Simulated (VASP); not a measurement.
# CaF4 (Im-3m) in VASP: further runs

CaF4 is run at these levels: PBE+D3(BJ); tasks: single point, relaxation of cell and atoms.

Everything below comes from runs of VASP 6.6.1. Logs are shortened: lines on timing, memory, paths and dates and some standing lists are left out, and cuts for length are marked.

## 1. The cell of the first run

It takes space group Im-3m (No. 229, cubic). The conventional cell has a = 5.360 Å, b = 5.360 Å, c = 5.360 Å, α = 90.00°, β = 90.00°, γ = 90.00°. Ca (site symmetry m-3m) has 8 F at 2.32 Å within 3.1 Å. Within 3.1 Å of F (site symmetry -3m) lie 2 Ca at 2.32 Å and 6 F at 2.68 Å.

## 2. Single point, PBE+D3(BJ), collinear spin

Contents of INCAR:

```
SYSTEM = CaF4
ALGO = Normal
EDIFF = 1E-6
ENCUT = 520
GGA = PE
ISIF = 2
ISMEAR = 0
ISPIN = 2
IVDW = 12
LASPH = .True.
LCHARG = .False.
LORBIT = 11
LREAL = .False.
LWAVE = .False.
MAGMOM = 0 0.55 0.55 0.55 0.55
NBANDS = 31
NELM = 150
PREC = Accurate
SIGMA = 0.1
```

Contents of KPOINTS:

```
k-points
0
Gamma
  10 10 10
  0 0 0
```

Contents of POSCAR:

```
CaF4
1.0
   -2.6799227691      2.6799227691      2.6799227691
    2.6799227691     -2.6799227691      2.6799227691
    2.6799227691      2.6799227691     -2.6799227691
Ca F
1 4
Direct
    0.0000000000      0.0000000000      0.0000000000
    0.5000129483      0.5000129483      0.5000129483
    0.4999870517      0.0000000000      0.0000000000
    0.0000000000      0.0000000000      0.4999870517
    0.0000000000      0.4999870517      0.0000000000
```

Potentials or basis: VASP PAW PBE potentials, release 64 (Ca_sv, F).

On the command line:

```console
> cat potpaw_PBE.64/Ca_sv/POTCAR potpaw_PBE.64/F/POTCAR > POTCAR
> mpirun -np 1 vasp_std > vasp.out
```

OUTCAR:

```text
SYSTEM = CaF4
   EDIFF = 1E-6
   ENCUT = 520
   GGA = PE
   ISIF = 2
   ISMEAR = 0
   ISPIN = 2
   IVDW = 12
   LASPH = .True.
   LORBIT = 11
   LREAL = .False.
   NELM = 150
   PREC = Accurate
 IVDW          = 12

 ion  position               nearest neighbor table
   1  0.000  0.000  0.000-   2 2.32   3 2.32   4 2.32   5 2.32   2 2.32   4 2.32   5 2.32   3 2.32

   2  0.500  0.500  0.500-   1 2.32   1 2.32
   3  0.500  0.000  0.000-   1 2.32   1 2.32
   4  0.000  0.000  0.500-   1 2.32   1 2.32
   5  0.000  0.500  0.000-   1 2.32   1 2.32

  LATTYP: Found a body centered cubic cell.
 ALAT       =     5.3598455382

  Lattice vectors:

 A1 = (  -2.6799227691,   2.6799227691,   2.6799227691)
 A2 = (   2.6799227691,  -2.6799227691,   2.6799227691)
 A3 = (   2.6799227691,   2.6799227691,  -2.6799227691)

Analysis of symmetry for initial positions (statically):
=====================================================================
 Subroutine PRICEL returns:
 Original cell was already a primitive cell.

 Routine SETGRP: Setting up the symmetry group for a
 body centered cubic supercell.

 Subroutine GETGRP returns: Found 24 space group operations
 (whereof 24 operations were pure point group operations)
 out of a pool of 48 trial point group operations.

The static configuration has the point symmetry T_d .

Analysis of symmetry for dynamics (positions and initial velocities):
=====================================================================
 Subroutine PRICEL returns:
 Original cell was already a primitive cell.

 Routine SETGRP: Setting up the symmetry group for a
 body centered cubic supercell.

 Subroutine GETGRP returns: Found 24 space group operations
 (whereof 24 operations were pure point group operations)
 out of a pool of 48 trial point group operations.

The dynamic configuration has the point symmetry T_d .

Analysis of structural, dynamic, and magnetic symmetry:
=====================================================================
 Subroutine PRICEL returns:
 Original cell was already a primitive cell.

 Routine SETGRP: Setting up the symmetry group for a
 body centered cubic supercell.

 Subroutine GETGRP returns: Found 24 space group operations
 (whereof 24 operations were pure point group operations)
 out of a pool of 48 trial point group operations.

[... 132 lines left out ...]
   LHFCALC =     F    Hartree Fock is set to
   AEXX    =    0.0000 exact exchange contribution
   IVDW    =    12    specifies the selected vdW correction
   LEPSILON=     F    determine dielectric tensor
   LRPA    =     F    only Hartree local field effects (RPA)
 spin polarized calculation
 Gauss-broadening in eV      SIGMA  =   0.10
  energy-cutoff  :      520.00
  volume of cell :       76.99
 maximum number of plane-waves:      2093
   NGX = 17   NGY = 17   NGZ = 17

 number of electron      37.9999973 magnetization       1.9999945

 Free energy of the ion-electron system (eV)
  ---------------------------------------------------
  ext. energy  EPLUGINS =         0.00000000
  ---------------------------------------------------
  free energy    TOTEN  =       -19.63088039 eV

  energy without entropy =      -19.60112410  energy(sigma->0) =      -19.61600225

 E-fermi :  -3.4649     XC(G=0):  -8.5261

 val. band max:       -3.4657288562   @ k =   0.4000   0.2000  -0.0000
 cond. band min:      -3.4647666126   @ k =  -0.3000   0.4000   0.1000
 fundamental gap:      0.0009622436
 Fermi energy:        -3.4648798743

 spin component 1

 k-point     1 :       0.0000    0.0000    0.0000
  band No.  band energies     occupation
      1     -39.1837      1.00000
      2     -24.2113      1.00000
      3     -23.7049      1.00000
      4     -23.7049      1.00000
      5     -23.7049      1.00000
      6     -20.2900      1.00000
[... 805 lines left out ...]
     30      13.7668      0.00000
     31      14.7365      0.00000

 [... further k-points ...]

 spin component 2

 k-point     1 :       0.0000    0.0000    0.0000
  band No.  band energies     occupation
      1     -39.1950      1.00000
      2     -23.3565      1.00000
      3     -22.8147      1.00000
      4     -22.8147      1.00000
      5     -22.8147      1.00000
      6     -20.3003      1.00000
[... 805 lines left out ...]
     30      13.9922      0.00000
     31      14.9785      0.00000

 [... further k-points ...]

------------------------ aborting loop because EDIFF is reached ----------------------------------------

 Edisp (eV)   -0.41841

 E8    (eV) :    -0.1556

  FORCE on cell =-STRESS in cart. coord.  units (eV):
  Direction    XX          YY          ZZ          XY          YZ          ZX
  --------------------------------------------------------------------------------------
  -------------------------------------------------------------------------------------
  Total       0.00609     0.00609     0.00609     0.00000    -0.00000     0.00000
  in kB       0.12682     0.12682     0.12682     0.00000    -0.00000     0.00000
  external pressure =        0.13 kB  Pullay stress =        0.00 kB

 VOLUME and BASIS-vectors are now :
 -----------------------------------------------------------------------------
  energy-cutoff  :      520.00
  volume of cell :       76.99
      direct lattice vectors                 reciprocal lattice vectors
    -2.679922769  2.679922769  2.679922769     0.000000000  0.186572541  0.186572541
     2.679922769 -2.679922769  2.679922769     0.186572541  0.000000000  0.186572541
     2.679922769  2.679922769 -2.679922769     0.186572541  0.186572541  0.000000000

 POSITION                                       TOTAL-FORCE (eV/Angst)
 -----------------------------------------------------------------------------------
      0.00000      0.00000      0.00000         0.000000     -0.000000     -0.000000
      1.34000      1.34000      1.34000        -0.000210     -0.000210     -0.000210
     -1.33993      1.33993      1.33993        -0.000210      0.000210      0.000210
      1.33993      1.33993     -1.33993         0.000210      0.000210     -0.000210
      1.33993     -1.33993      1.33993         0.000210     -0.000210      0.000210
 -----------------------------------------------------------------------------------
    total drift:                                0.000000      0.000000      0.000000

  FREE ENERGIE OF THE ION-ELECTRON SYSTEM (eV)
  ---------------------------------------------------
  free  energy   TOTEN  =       -20.0492931827 eV

  energy  without entropy=      -20.0195368927  energy(sigma->0) =      -20.03441504

 total charge

# of ion       s       p       d       tot
------------------------------------------
    1        2.020   5.876   0.218   8.114
    2        1.749   4.199   0.000   5.948
    3        1.749   4.199   0.000   5.948
    4        1.749   4.199   0.000   5.948
    5        1.749   4.199   0.000   5.948
--------------------------------------------------
tot          9.018  22.670   0.218  31.906

 magnetization (x)

# of ion       s       p       d       tot
------------------------------------------
    1       -0.002  -0.002  -0.011  -0.015
    2        0.002   0.454   0.000   0.456
    3        0.002   0.454   0.000   0.456
    4        0.002   0.454   0.000   0.456
    5        0.002   0.454   0.000   0.456
--------------------------------------------------
tot          0.008   1.813  -0.011   1.810
```

Wall time 3 min (1 thread of Intel Xeon 8481C, shared host); peak memory 0.35 GiB.

What came out:

| Item | Value |
| --- | --- |
| Free energy | -20.0493 eV |
| Pressure | 0.0 GPa |
| Band gap on the k mesh | zero (filled and empty bands overlap) |
| Net moment | 2.00 μB per cell |
| Site moments | Ca -0.01; F +0.46 μB |
| Valence electrons inside the program's atomic spheres | Ca 8.11; F 5.95 |
| Dispersion energy per atom | -0.084 eV |

## 3. Single point, PBE+D3(BJ), collinear spin

This run uses another cell than the first one, of 15.44 Å³/atom.

Contents of INCAR:

```
SYSTEM = CaF4
PREC = Accurate
ENCUT = 520
EDIFF = 1E-6
ISMEAR = 0
SIGMA = 0.2
LREAL = .False.
LASPH = .True.
NELM = 150
ALGO = Normal
ISIF = 2
LWAVE = .False.
LCHARG = .True.
ISPIN = 2
MAGMOM = 0 0.55 0.55 0.55 0.55
LORBIT = 11
GGA = PE
IVDW = 12
LELF = .True.
LVHAR = .True.
NBANDS = 31
```

Contents of KPOINTS:

```
Automatic mesh
0
Gamma
  10 10 10
  0 0 0
```

Contents of POSCAR:

```
CaF4
1.0
   -2.6822375227      2.6822375227      2.6822375227
    2.6822375227     -2.6822375227      2.6822375227
    2.6822375227      2.6822375227     -2.6822375227
Ca F
1 4
Direct
    0.0000000000      0.0000000000      0.0000000000
    0.4999992731      0.4999992731      0.4999992731
    0.5000007269      0.0000000000      0.0000000000
    0.0000000000      0.0000000000      0.5000007269
    0.0000000000      0.5000007269      0.0000000000
```

Potentials or basis: VASP PAW PBE potentials, release 64 (Ca_sv, F).

On the command line:

```console
> cat potpaw_PBE.64/Ca_sv/POTCAR potpaw_PBE.64/F/POTCAR > POTCAR
> mpirun -np 1 vasp_std > vasp.out
```

Run time: 3.1 min. Hardware: 1 thread of Intel Xeon 8481C, shared host; peak memory 0.35 GiB.

Results (log left out):

```
Free energy                                           : -20.0924 eV
Pressure                                              : 0.0 GPa
Band gap on the k mesh                                : zero (filled and empty bands overlap)
Net moment                                            : 2.00 μB per cell
Site moments                                          : Ca -0.01; F +0.46 μB
Valence electrons inside the program's atomic spheres : Ca 8.11; F 5.95
Dispersion energy per atom                            : -0.083 eV
```

Levels at points of the mesh, in eV from the Fermi level:
Spin up:
```csv
k point,band 18,band 19,band 20,band 21,band 22,band 23
"(0.00, 0.00, 0.00)",-0.81,-0.61,-0.61,8.45,8.96,8.96
"(0.50, 0.00, 0.00)",-1.42,-0.85,-0.80,9.52,9.81,10.39
"(0.50, 0.50, 0.50)",-0.77,-0.77,-0.77,9.87,9.87,11.75
```
Spin down:
```
           k point  band 16  band 17  band 18  band 19  band 20  band 21
(0.00, 0.00, 0.00)    -0.03    -0.03    -0.03     0.52     0.52     8.65
(0.50, 0.00, 0.00)    -0.77    -0.54    -0.37     0.18     0.20     9.60
(0.50, 0.50, 0.50)    -0.12    -0.12     0.35     0.35     0.35    10.02
```

## 4. Relaxation of cell and atoms, PBE+D3(BJ), collinear spin

Contents of INCAR:

```
SYSTEM = CaF4
  ALGO = Normal
  EDIFF = 1E-7
  EDIFFG = -0.001
  ENCUT = 600
  GGA = PE
  IBRION = 2
  ISIF = 3
  ISMEAR = 0
  ISPIN = 2
  IVDW = 12
  LASPH = .TRUE.
  LCHARG = .FALSE.
  LORBIT = 11
  LREAL = .FALSE.
  LWAVE = .FALSE.
  MAGMOM = 0 0.55 0.55 0.55 0.55
  NELM = 150
  NSW = 80
  PREC = Accurate
  SIGMA = 0.2
```

Contents of KPOINTS:

```
k-points
0
G
  10 10 10
  0 0 0
```

Contents of POSCAR:

```
CaF4
1.0
   -2.6799227686      2.6799227686      2.6799227686
    2.6799227686     -2.6799227686      2.6799227686
    2.6799227686      2.6799227686     -2.6799227686
Ca F
1 4
Direct
    0.0000000000      0.0000000000      0.0000000000
    0.5000129472      0.5000129472      0.5000129472
    0.4999870528      0.0000000000      0.0000000000
    0.0000000000      0.0000000000      0.4999870528
    0.0000000000      0.4999870528      0.0000000000
```

Potentials or basis: VASP PAW PBE potentials, release 64 (Ca_sv, F).

On the command line:

```console
> cat potpaw_PBE.64/Ca_sv/POTCAR potpaw_PBE.64/F/POTCAR > POTCAR
> mpirun -np 1 vasp_std > vasp.out
```

OUTCAR:

```text
SYSTEM = CaF4
   EDIFF = 1E-7
   EDIFFG = -0.001
   ENCUT = 600
   GGA = PE
   IBRION = 2
   ISIF = 3
   ISMEAR = 0
   ISPIN = 2
   IVDW = 12
   LASPH = .TRUE.
   LORBIT = 11
   LREAL = .FALSE.
   NELM = 150
   NSW = 80
   PREC = Accurate
 IVDW          = 12

 ion  position               nearest neighbor table
   1  0.000  0.000  0.000-   2 2.32   3 2.32   4 2.32   5 2.32   2 2.32   4 2.32   5 2.32   3 2.32

   2  0.500  0.500  0.500-   1 2.32   1 2.32
   3  0.500  0.000  0.000-   1 2.32   1 2.32
   4  0.000  0.000  0.500-   1 2.32   1 2.32
   5  0.000  0.500  0.000-   1 2.32   1 2.32

  LATTYP: Found a body centered cubic cell.
 ALAT       =     5.3598455372

  Lattice vectors:

 A1 = (  -2.6799227686,   2.6799227686,   2.6799227686)
 A2 = (   2.6799227686,  -2.6799227686,   2.6799227686)
 A3 = (   2.6799227686,   2.6799227686,  -2.6799227686)

Analysis of symmetry for initial positions (statically):
[... 298 lines left out ...]
 spin component 1

 k-point     1 :       0.0000    0.0000    0.0000
  band No.  band energies     occupation
      1     -39.2071      1.00000
      2     -24.2161      1.00000
      3     -23.7102      1.00000
      4     -23.7102      1.00000
      5     -23.7102      1.00000
      6     -20.3122      1.00000
[... 637 lines left out ...]
     23       6.3769      0.00000
     24       6.9728      0.00000

 [... further k-points ...]

 spin component 2

 k-point     1 :       0.0000    0.0000    0.0000
  band No.  band energies     occupation
      1     -39.2183      1.00000
      2     -23.3629      1.00000
      3     -22.8218      1.00000
      4     -22.8218      1.00000
      5     -22.8218      1.00000
      6     -20.3223      1.00000
[... 675 lines left out ...]
  FREE ENERGIE OF THE ION-ELECTRON SYSTEM (eV)
  ---------------------------------------------------
  free  energy   TOTEN  =       -20.0954087282 eV

  energy  without entropy=      -19.9854943213  energy(sigma->0) =      -20.04045152

 reached required accuracy - stopping structural energy minimisation

 total charge

# of ion       s       p       d       tot
------------------------------------------
    1        2.020   5.875   0.217   8.113
    2        1.745   4.200   0.000   5.945
    3        1.745   4.200   0.000   5.945
    4        1.745   4.200   0.000   5.945
    5        1.745   4.200   0.000   5.945
--------------------------------------------------
tot          8.999  22.677   0.217  31.893

 magnetization (x)

# of ion       s       p       d       tot
------------------------------------------
    1       -0.002  -0.002  -0.011  -0.015
    2        0.002   0.453   0.000   0.456
    3        0.002   0.453   0.000   0.456
    4        0.002   0.453   0.000   0.456
    5        0.002   0.453   0.000   0.456
--------------------------------------------------
tot          0.008   1.810  -0.011   1.807
```

OSZICAR:

```text
N       E                     dE             d eps       ncg     rms          rms(c)
DAV:   1     0.379023188462E+03    0.37902E+03   -0.22771E+04  4512   0.171E+03
[... 29 lines left out ...]
DAV:   2    -0.196778764689E+02    0.14138E-03   -0.58101E-04  4880   0.171E-01    0.232E-02
DAV:   3    -0.196778679870E+02    0.84819E-05   -0.21988E-05  5672   0.423E-02    0.866E-03
DAV:   4    -0.196778662419E+02    0.17452E-05   -0.10569E-05  8264   0.243E-02    0.344E-03
DAV:   5    -0.196778660522E+02    0.18967E-06   -0.42095E-07  4736   0.724E-03    0.191E-03
DAV:   6    -0.196778656453E+02    0.40689E-06   -0.10220E-07  3888   0.367E-03    0.762E-04
DAV:   7    -0.196778652879E+02    0.35737E-06   -0.14184E-07  4496   0.308E-03    0.209E-04
DAV:   8    -0.196778653138E+02   -0.25922E-07   -0.24132E-08  3272   0.130E-03
   3 F= -.20095409E+02 E0= -.20040452E+02  d E =-.376199E-04  mag=     2.0000
```

It took 14 min on 1 thread of Oxide Virtual Turin-like, shared host; peak memory 0.36 GiB.

What came out:

| Quantity | Value |
| --- | --- |
| Free energy | -20.0954 eV |
| Relaxed volume | 15.43 Å³/atom |
| Relaxed cell | a = 4.645 Å, b = 4.645 Å, c = 4.645 Å, α = 109.47°, β = 109.47°, γ = 109.47° |
| Space group after relaxing (to 0.1 Å) | Im-3m (No. 229) |
| Energy gained by relaxing | 0.0 meV/atom |
| Ionic steps | 3 |
| Pressure after relaxing | 0.0 GPa |
| Band gap on the k mesh | zero (filled and empty bands overlap) |
| Net moment | 2.00 μB per cell |
| Site moments | Ca -0.01; F +0.46 μB |
| Valence electrons inside the program's atomic spheres | Ca 8.11; F 5.95 |
| Dispersion energy per atom | -0.084 eV |

Final structure:
```xyz
5
Lattice="-2.6816 2.6816 2.6816 2.6816 -2.6816 2.6816 2.6816 2.6816 -2.6816" Properties=species:S:1:pos:R:3 pbc="T T T"
Ca    0.0000    0.0000    0.0000
F     1.3408    1.3408    1.3408
F    -1.3408    1.3408    1.3408
F     1.3408    1.3408   -1.3408
F     1.3408   -1.3408    1.3408
```

## 5. Overview

| task | cell | cutoff (eV) | smearing | gap on the mesh (eV) | pressure (GPa) | moment (μB) |
| --- | --- | --- | --- | --- | --- | --- |
| single point | a = 4.642 Å, angles 109.5°, 5 atoms | 520 | gaussian 0.1 eV | none | 0.0 | 2.00 |
| single point | a = 4.646 Å, angles 109.5°, 5 atoms | 520 | gaussian 0.2 eV | none | 0.0 | 2.00 |
| relaxation of cell and atoms | relaxed from a = 4.642 Å, angles 109.5°, 5 atoms | 600 | gaussian 0.2 eV | none | 0.0 | 2.00 |

Alike in all rows: level PBE+D3(BJ); potentials or basis VASP PAW PBE potentials, release 64 (Ca_sv, F); spin collinear; k mesh 10 × 10 × 10.

Total energies depend on the potentials used, so only differences within one code and one set of settings carry meaning.
